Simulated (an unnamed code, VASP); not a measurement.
**TaN: VASP beside the unnamed code**

```xyz
4
Lattice="3.0337 0.0000 0.0000 -1.5169 3.0368 0.0000 0.0000 0.0000 5.6449" Properties=species:S:1:pos:R:3 pbc="T T T"
Ta    0.0000    2.0245    0.1721
Ta    1.5169    1.0123    2.9946
N     0.0000    2.0245    2.0012
N     1.5169    1.0123    4.8237
```

Change from the starting cell: strain +e along x and -e along y -0.0750, strain +e along z and -e/2 along x and y -0.0750.

Alike in both runs: task single point; functional PBE; k mesh 15 × 15 × 8; occupations gaussian, width 0.15 eV; no spin polarisation.

|  | VASP | unnamed code |
| --- | --- | --- |
| version | VASP 6.6.1 | unnamed code |
| potentials or method | VASP PAW PBE potentials, release 64 (Ta_pv, N) | scalar-relativistic, plane waves, PAW |
| plane-wave cutoff (eV) | 520 | 520 |
| valence electrons in the cell | 32 | 36 |

|  | VASP | unnamed code | unnamed code less VASP |
| --- | --- | --- | --- |
| gap on the k mesh at the Fermi level (eV) | none | none | - |
| pressure (GPa) | 16.7 | 15.7 | -1.00 |
| traceless stress, the component that is largest in VASP (GPa) | 34.52 | 33.41 | -1.109 |
| rms of the force components (eV/Å) | 1.972 | 1.899 | -0.0732 |

Atom by atom the forces differ by 0.074 eV/Å (rms over components). A gap of «none» marks a metal or a gap that the smearing closes. VASP's potentials hold 32 valence electrons a cell and the unnamed code's 36, so a difference there can come from the potentials and not from the codes.

Spin-orbit coupling is off throughout.

Time and hardware:

- unnamed code: 46 s of wall time on 2 threads of an Arm Neoverse N1, started by `dft run input.yaml --threads 2 --pin off --max-ram 4096MiB --backend cpu --events-out ev --progress --plain --runs-dir out`.

Each run was timed once on a shared host, so it is rough. A time includes anything else that the run computed. The unnamed code was a development build.
